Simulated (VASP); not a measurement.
# CoCu2ClO3 (P4/nmm) in VASP: single point with PBEsol

Aim: the single point of CoCu2ClO3 with PBEsol.

Program: VASP 6.6.1. These are calculated values, not measurements. Logs are shortened: lines on timing, memory, paths and dates and some standing lists are left out, and cuts for length are marked.

## Step 1: The cell of the first run

The structure is tetragonal, space group P4/nmm (No. 129). Conventional cell: a = 3.419 Å, b = 3.419 Å, c = 12.536 Å, α = 90.00°, β = 90.00°, γ = 90.00°. Within 2.2 Å of O (site symmetry 4mm) lie 1 Co at 1.66 Å and 1 Cu at 2.16 Å. O (site symmetry 2mm) has 2 Co at 1.73 Å and 4 Cu at 2.23 to 2.37 Å and 6 O at 2.42 to 2.59 Å within 2.6 Å. Within 2.2 Å of Co (site symmetry 4mm) lie 5 O at 1.66 to 1.73 Å. Cu (site symmetry 4mm) has 4 O at 2.23 Å and 5 Cl at 2.62 to 2.90 Å and 4 Co at 2.97 Å and 1 Cu at 3.09 Å within 3.1 Å. Cu (site symmetry 4mm) has 9 O at 2.16 to 2.44 Å and 4 Co at 2.78 Å within 2.9 Å. Within 3.5 Å of Cl (site symmetry 4mm) lie 5 Cu at 2.62 to 2.90 Å and 1 Co at 2.73 Å and 4 O at 2.98 Å and 8 Cl at 3.07 to 3.42 Å.

## Step 2: Single point, PBEsol

File INCAR:

```
SYSTEM = CoCu2ClO3
ALGO     = Normal         ! electronic algorithm
EDIFF    = 1E-6           ! SCF threshold, eV
ENCUT    = 520            ! plane-wave cutoff, eV
GGA      = PS             ! functional
ISIF     = 2              ! what is computed and relaxed
ISMEAR   = -1             ! smearing method
LASPH    = .True.         ! aspherical terms in the spheres
LCHARG   = .False.        ! write CHGCAR
LREAL    = .False.        ! projectors in reciprocal space
LUSENCCL = .False.      
LWAVE    = .False.        ! write WAVECAR
NBANDS   = 69             ! bands
NELM     = 100            ! most SCF steps
PREC     = Accurate       ! precision mode
SIGMA    = 0.1            ! smearing width, eV
```

File KPOINTS:

```
k-points
0
Gamma
  10 10 3
  0 0 0
```

File POSCAR:

```
CoCu2ClO3
1.0
    3.4190546000      0.0000000000      0.0000000000
    0.0000000000      3.4190546000      0.0000000000
    0.0000000000      0.0000000000     12.5359127200
O Co Cu Cl
6 2 4 2
Direct
    0.2500000000      0.2500000000      0.0745000000
    0.7500000000      0.7500000000      0.9255000000
    0.2500000000      0.7500000000      0.2296000000
    0.7500000000      0.2500000000      0.2296000000
    0.7500000000      0.2500000000      0.7704000000
    0.2500000000      0.7500000000      0.7704000000
    0.2500000000      0.2500000000      0.2069000000
    0.7500000000      0.7500000000      0.7931000000
    0.7500000000      0.7500000000      0.3442000000
    0.2500000000      0.2500000000      0.6558000000
    0.7500000000      0.7500000000      0.0981000000
    0.2500000000      0.2500000000      0.9019000000
    0.2500000000      0.2500000000      0.4247000000
    0.7500000000      0.7500000000      0.5753000000
```

Potentials or basis: VASP PAW PBE potentials, release 64 (O, Co, Cu, Cl).

The run is started by

```
> cat potpaw_PBE.64/O/POTCAR potpaw_PBE.64/Co/POTCAR potpaw_PBE.64/Cu/POTCAR potpaw_PBE.64/Cl/POTCAR > POTCAR
> mpirun -np 1 vasp_std > vasp.out
```

OUTCAR:

```text
SYSTEM = CoCu2ClO3
   EDIFF = 1E-6
   ENCUT = 520
   GGA = PS
   ISIF = 2
   ISMEAR = -1
   LASPH = .True.
   LREAL = .False.
   NELM = 100
   PREC = Accurate

 ion  position               nearest neighbor table
   1  0.250  0.250  0.075-   7 1.66  12 2.16
   2  0.750  0.750  0.925-   8 1.66  11 2.16
   3  0.250  0.750  0.230-   7 1.73   7 1.73   9 2.23   9 2.23  11 2.37  11 2.37
   4  0.750  0.250  0.230-   7 1.73   7 1.73   9 2.23   9 2.23  11 2.37  11 2.37
   5  0.750  0.250  0.770-   8 1.73   8 1.73  10 2.23  10 2.23  12 2.37  12 2.37
   6  0.250  0.750  0.770-   8 1.73   8 1.73  10 2.23  10 2.23  12 2.37  12 2.37
   7  0.250  0.250  0.207-   1 1.66   3 1.73   4 1.73   3 1.73   4 1.73  13 2.73  11 2.78  11 2.78
                            11 2.78  11 2.78
   8  0.750  0.750  0.793-   2 1.66   5 1.73   6 1.73   5 1.73   6 1.73  14 2.73  12 2.78  12 2.78
                            12 2.78  12 2.78
   9  0.750  0.750  0.344-   3 2.23   4 2.23   4 2.23   3 2.23  13 2.62  13 2.62  13 2.62  13 2.62

  10  0.250  0.250  0.656-   5 2.23   6 2.23   6 2.23   5 2.23  14 2.62  14 2.62  14 2.62  14 2.62

  11  0.750  0.750  0.098-   2 2.16   3 2.37   4 2.37   4 2.37   3 2.37   7 2.78   7 2.78   7 2.78
                             7 2.78
  12  0.250  0.250  0.902-   1 2.16   5 2.37   6 2.37   6 2.37   5 2.37   8 2.78   8 2.78   8 2.78
                             8 2.78
  13  0.250  0.250  0.425-   9 2.62   9 2.62   9 2.62   9 2.62   7 2.73
  14  0.750  0.750  0.575-  10 2.62  10 2.62  10 2.62  10 2.62   8 2.73

  LATTYP: Found a simple tetragonal cell.
 ALAT       =     3.4190546000
 C/A-ratio  =     3.6664850921

  Lattice vectors:

 A1 = (   3.4190546000,   0.0000000000,   0.0000000000)
 A2 = (   0.0000000000,   3.4190546000,   0.0000000000)
 A3 = (   0.0000000000,   0.0000000000,  12.5359127200)

Analysis of symmetry for initial positions (statically):
=====================================================================
 Subroutine PRICEL returns:
 Original cell was already a primitive cell.

 Routine SETGRP: Setting up the symmetry group for a
 simple tetragonal supercell.

 Subroutine GETGRP returns: Found 16 space group operations
 (whereof  4 operations were pure point group operations)
 out of a pool of 16 trial point group operations.

The static configuration has the point symmetry C_2h.
 The point group associated with its full space group is D_4h.

Analysis of symmetry for dynamics (positions and initial velocities):
[... 152 lines left out ...]
   EFERMI_NEDOS =   21; number of points for ismear=-14 and -15
   IALGO  =     38    algorithm
   IMIX   =      4    mixing-type and parameters
     AMIX     =   0.40;   BMIX     =  1.00
     AMIX_MAG =   1.60;   BMIX_MAG =  1.00
  volume/ion in A,a.u.               =      10.47        70.64
  Fermi-wavevector in a.u.,A,eV,Ry     =   1.496781  2.828505 30.481844  2.240352
  Thomas-Fermi vector in A             =   2.608753
   LORBIT       =      0    0 simple, 1 ext, 2 COOP (PROOUT), +10 PAW based schemes
   GGA     = PS    functional components
   LHFCALC =     F    Hartree Fock is set to
   AEXX    =    0.0000 exact exchange contribution
   IVDW    =     0    specifies the selected vdW correction
   LEPSILON=     F    determine dielectric tensor
   LRPA    =     F    only Hartree local field effects (RPA)
 non-spin polarized calculation
  energy-cutoff  :      520.00
  volume of cell :      146.54
 maximum number of plane-waves:      4000
 NGX is ok and might be reduce to    28
   NGX = 13   NGY = 13   NGZ = 47

 number of electron     112.0000022 magnetization

 Free energy of the ion-electron system (eV)
  ---------------------------------------------------
  ext. energy  EPLUGINS =         0.00000000
  ---------------------------------------------------
  free energy    TOTEN  =       -70.72775917 eV

  energy without entropy =      -70.18524521  energy(sigma->0) =      -70.45650219

 E-fermi :   6.1687     XC(G=0): -12.2174

 val. band max:        6.1645838767   @ k =   0.5000   0.1000   0.0000
 cond. band min:       6.1720283933   @ k =   0.3000   0.2000   0.0000
 fundamental gap:      0.0074445166
 Fermi energy:         6.1686792756

 k-point     1 :       0.0000    0.0000    0.0000
  band No.  band energies     occupation
      1     -14.6059      2.00000
      2     -14.5759      2.00000
      3     -12.4140      2.00000
      4     -12.3209      2.00000
      5     -12.3208      2.00000
      6     -11.9791      2.00000
[... 1693 lines left out ...]
     67      14.0912      0.00000
     68      14.5624      0.00000

 [... further k-points ...]

 [bands above 68 left out]

------------------------ aborting loop because EDIFF is reached ----------------------------------------

  FORCE on cell =-STRESS in cart. coord.  units (eV):
  Direction    XX          YY          ZZ          XY          YZ          ZX
  --------------------------------------------------------------------------------------
  -------------------------------------------------------------------------------------
  Total       17.7196195     17.7196195     14.4508422     -0.0000000     -0.0000000     -0.0000000
  in kB      193.7300283    193.7300283    157.9922224     -0.0000000     -0.0000000     -0.0000000
  external PRESSURE =     181.8174263 kB  Pullay stress =       0.0000000 kB

 VOLUME and BASIS-vectors are now :
 -----------------------------------------------------------------------------
  energy-cutoff  :      520.00
  volume of cell :      146.54
      direct lattice vectors                 reciprocal lattice vectors
     3.419054600  0.000000000  0.000000000     0.292478511  0.000000000  0.000000000
     0.000000000  3.419054600  0.000000000     0.000000000  0.292478511  0.000000000
     0.000000000  0.000000000 12.535912720     0.000000000  0.000000000  0.079770817

 POSITION                                       TOTAL-FORCE (eV/Angst)
 -----------------------------------------------------------------------------------
      0.85476      0.85476      0.93393         0.000000      0.000000     -4.143459
      2.56429      2.56429     11.60199        -0.000000     -0.000000      4.143459
      0.85476      2.56429      2.87825         0.000000      0.000000      0.958026
      2.56429      0.85476      2.87825         0.000000     -0.000000      0.958026
      2.56429      0.85476      9.65767        -0.000000      0.000000     -0.958026
      0.85476      2.56429      9.65767         0.000000      0.000000     -0.958026
      0.85476      0.85476      2.59368        -0.000000     -0.000000      1.375095
      2.56429      2.56429      9.94223        -0.000000     -0.000000     -1.375095
      2.56429      2.56429      4.31486         0.000000      0.000000      0.435745
      0.85476      0.85476      8.22105         0.000000     -0.000000     -0.435745
      2.56429      2.56429      1.22977         0.000000      0.000000     -1.310482
      0.85476      0.85476     11.30614        -0.000000      0.000000      1.310482
      0.85476      0.85476      5.32400        -0.000000      0.000000     -0.768984
      2.56429      2.56429      7.21191         0.000000      0.000000      0.768984
 -----------------------------------------------------------------------------------
    total drift:                                0.000000      0.000000      0.000000

  FREE ENERGIE OF THE ION-ELECTRON SYSTEM (eV)
  ---------------------------------------------------
  free  energy   TOTEN  =       -70.7277591686 eV

  energy  without entropy=      -70.1852452052  energy(sigma->0) =      -70.45650219
```

Run time: 12 min. Hardware: 1 × NVIDIA H100 80GB with 1 thread of AMD EPYC 7R13 (Zen 3), shared host; peak memory 1.5 GiB.

What came out:

```
Free energy            : -70.7278 eV
Pressure               : 18.2 GPa
Largest force          : 4.143 eV/Å
Band gap on the k mesh : zero (bands 56 and 57 overlap by 0.31 eV)
```

Forces in eV/Å, atoms in the order of the input:
```
O    0.000  0.000 -4.143
O    0.000  0.000  4.143
O    0.000  0.000  0.958
O    0.000  0.000  0.958
O    0.000  0.000 -0.958
O    0.000  0.000 -0.958
Co   0.000  0.000  1.375
Co   0.000  0.000 -1.375
Cu   0.000  0.000  0.436
Cu   0.000  0.000 -0.436
Cu   0.000  0.000 -1.310
Cu   0.000  0.000  1.310
Cl   0.000  0.000 -0.769
Cl   0.000  0.000  0.769
```

Caveat: the cell stands under pressure; the PAW data sets were made with another functional, which shifts forces and pressure a little; the run has no spin polarisation; semilocal functionals often make such compounds metallic where correlation or magnetic order opens a gap, which also shifts bond lengths. With open d or f shells a metallic result of PBEsol can be an artefact of self-interaction; +U or a hybrid may open a gap.
